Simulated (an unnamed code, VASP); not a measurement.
**MoSeS in VASP and in the unnamed code**

INCAR

```
SYSTEM = MoSeS
PREC = Accurate
ENCUT = 400
EDIFF = 1E-6
ISMEAR = 0
SIGMA = 0.04
LREAL = .FALSE.
LASPH = .TRUE.
NELM = 120
ALGO = Normal
ISIF = 2
LWAVE = .FALSE.
LCHARG = .FALSE.
LDIPOL = .TRUE.
IDIPOL = 3
DIPOL = 0.5 0.5 0.646
GGA = PS
IVDW = 13
NBANDS = 20
GGA_COMPAT = .FALSE.
NELMDL = -8
```

KPOINTS

```
Automatic mesh
0
G
  12 12 1
  0 0 0
```

POSCAR

```
MoSeS
1.0
    3.1854210977      0.0000000000      0.0000000000
   -1.5927105489      2.7586555924      0.0000000000
    0.0000000000      0.0000000000     25.1626816510
S Mo Se
1 1 1
Direct
    0.3333333333      0.6666666667      0.5819348644
    1.0000000000      0.0000000000      0.6440470011
    0.3333333333      0.6666666667      0.7118597918
```

Input for the unnamed code:

```yaml
crystal:
  lattice:
    - [3.1854210977, 0.0, 0.0]
    - [-1.5927105489, 2.7586555924, 0.0]
    - [0.0, 0.0, 25.162681651]
  atoms:
    - { symbol: S, position: [0.3333333333, 0.6666666667, 0.5819348644] }
    - { symbol: Mo, position: [1.0, 0.0, 0.6440470011] }
    - { symbol: Se, position: [0.3333333333, 0.6666666667, 0.7118597918] }
basis:
  ecutwfc: 420
kpoints:
  mp_grid: { grid: [12, 12, 1] }
hamiltonian:
  xc: pbesol
  dispersion: d4
  pseudopotentials: { kind: paw, paw: { folder: soft_1 } }
scf:
  occupations: { method: gaussian, width: 0.04 }
  n_extra_bands: 7
  max_iter: 160
output:
  forces: true
  eigenvalues: true
efield:
  axis: 3
  dipole_correction: true
```

Alike in both runs: task single point; functional PBEsol; dispersion D4; k mesh 12 × 12 × 1; occupations gaussian, width 0.04 eV; no spin polarisation.

|  | VASP | unnamed code |
| --- | --- | --- |
| version | VASP 6.6.1 | unnamed code |
| potentials or method | VASP PAW PBE potentials, release 64 (S, Mo_sv, Se), cutoff 400 eV | scalar-relativistic, plane waves, PAW |
| valence electrons in the cell | 26 | 36 |

|  | VASP | unnamed code | unnamed code less VASP |
| --- | --- | --- | --- |
| gap on the k mesh at the Fermi level (eV) | 1.67 | 1.67 | -0.003 |
| least direct gap on the mesh (eV) | 1.79 | 1.79 | -0.002 |
| rms of the force components (eV/Å) | 0.255 | 0.250 | -0.0054 |

VASP's potentials were made for PBE, not for PBEsol, and the unnamed code warns of the same on its side. Atom by atom the forces differ by 0.022 eV/Å (rms over components). VASP's potentials hold 26 valence electrons a cell and the unnamed code's 36, so a difference there can come from the potentials and not from the codes.

How long it took:

- unnamed code: 2.6 s of wall time on 4 threads of an Intel Xeon Platinum 8488C (Sapphire Rapids), started by `dft run input.yaml --threads 4 --pin off --max-ram 12288MiB --backend cpu --events-out ev --progress --plain --runs-dir out`.

Each time is that of a single run on a shared host, so it is rough. A run may also have computed things that aren't shown. The unnamed code was a development build. These times show the scale of the cost.
